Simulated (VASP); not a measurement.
Set up this calculation in VASP 6.6.1, as the native input.

```yaml
Task: single point
Functional: PBE
Potentials_or_basis: VASP PAW PBE potentials, release 64 (Tl_d, Pt)
Cutoff: 400 eV
k_mesh: 3 × 3 × 3
Occupations: fermi-dirac, width 0.05 eV
Spin: no spin polarisation
Dipole_correction: no
Further_INCAR_settings: ALGO = Normal; EDIFF = 1e-06; NBANDS = 44
```

The structure of TlPt lies in POSCAR:

```
TlPt
1.0
    4.9730030000      0.6918640000      0.3046640000
    0.0445520000      4.5916590000     -0.3883070000
   -0.7248690000     -0.8455930000      6.2645040000
Tl Pt
3 3
Direct
    0.0013605888      0.3746592758      0.4711569020
    0.3671070383      0.0631268156      0.0801342430
    0.7796961591      0.0124730906      0.7466356535
    0.8454115572      0.8171147486      0.2580580857
    0.1243669540      0.5406336456      0.8812234289
    0.3700144879      0.8122947875      0.4787768765
```

One way to write it, as run:

INCAR

```
ALGO     = Normal         # electronic algorithm
EDIFF    = 1E-6           # SCF threshold, eV
ENCUT    = 400            # plane-wave cutoff, eV
GGA      = PE             # functional
GGA_COMPAT= F            
ISIF     = 2              # what is computed and relaxed
ISMEAR   = -1             # smearing method
LASPH    = T              # aspherical terms in the spheres
LCHARG   = T              # write CHGCAR
LELF     = T              # ELF
LREAL    = F              # projectors in reciprocal space
LVHAR    = T            
LWAVE    = F              # write WAVECAR
NBANDS   = 44             # bands
NELM     = 120            # most SCF steps
PREC     = Accurate       # precision mode
SIGMA    = 0.05           # smearing width, eV
```

KPOINTS

```
k-points
0
Gamma
  3 3 3
```

Potentials or basis: VASP PAW PBE potentials, release 64 (Tl_d, Pt).

Launch:

```console
$ cat potpaw_PBE.64/Tl_d/POTCAR potpaw_PBE.64/Pt/POTCAR > POTCAR
$ mpirun -np 1 vasp_std > vasp.out
```

Results of the run:

| Property | Result |
| --- | --- |
| Pressure | 0.0 GPa |
| Largest force | 1.322 eV/Å |
| Band gap on the k mesh | zero (an odd number of electrons rules out a gap without spin polarisation) |

Caveat: the k points lie up to 0.47 Å⁻¹ apart, too coarse for converged energies and pressures of a metal; spin-orbit coupling is left out, which moves the levels of the heavy elements.

It took 110 s on 1 thread of Intel(R) Xeon(R) Processor (Emerald Rapids) (shared host), peak memory 0.22 GiB.
